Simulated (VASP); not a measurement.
Wanted: the native input for a VASP 6.6.1 run.

| Quantity | Value |
| --- | --- |
| Task | single point |
| Functional | PBEsol |
| Potentials or basis | VASP PAW PBE potentials, release 64 (Hf_pv) |
| Cutoff | 500 eV |
| k mesh | 13 × 13 × 13 |
| Occupations | fermi-dirac, width 0.05 eV |
| Spin | collinear spin |
| Starting moments | [0.6] μB |
| Fixed moment | 0.6 μB |
| Dipole correction | no |
| Further INCAR settings | ALGO = Normal; EDIFF = 1e-06; NBANDS = 15 |

The structure of Hf lies in POSCAR:

```
Hf
1.0
   -1.8050000000      1.8050000000      1.8050000000
    1.8050000000     -1.8050000000      1.8050000000
    1.8050000000      1.8050000000     -1.8050000000
Hf
1
Direct
    0.0000000000      0.0000000000      0.0000000000
```

This isn't the form of Hf at room conditions, which is hcp.

The input as run:

INCAR

```
SYSTEM = Hf
PREC = Accurate ; ENCUT = 500
EDIFF = 1E-6 ; ISMEAR = -1
SIGMA = 0.05 ; LREAL = .FALSE.
LASPH = .TRUE. ; NELM = 200
ALGO = Normal ; ISIF = 2
LWAVE = .FALSE. ; LCHARG = .FALSE.
ISPIN = 2 ; MAGMOM = 0.6
LORBIT = 11 ; NUPDOWN = 0.6
LMAXMIX = 4 ; GGA = PS
NBANDS = 15 ; GGA_COMPAT = .FALSE.
```

KPOINTS

```
regular mesh
0
G
  13 13 13
  0 0 0
```

Potentials or basis: VASP PAW PBE potentials, release 64 (Hf_pv).

Command:

```console
$ cat potpaw_PBE.64/Hf_pv/POTCAR > POTCAR
$ mpirun -np 1 vasp_std > vasp.out
```

Results of the run:

The pressure is -8.7 GPa, the net moment is 0.60 μB per cell and the site moments are Hf +0.40 μB. The valence electrons inside the program's atomic spheres are Hf 8.25.

Caveat: the cell stands under tension; the PAW data sets were made with another functional, which shifts forces and pressure a little; the total moment is fixed, so each spin has its own Fermi level and the state may be an excited one.

Run time: 32 s on 1 thread of Intel Xeon 8481C, with other jobs on the host, peak memory 0.17 GiB.
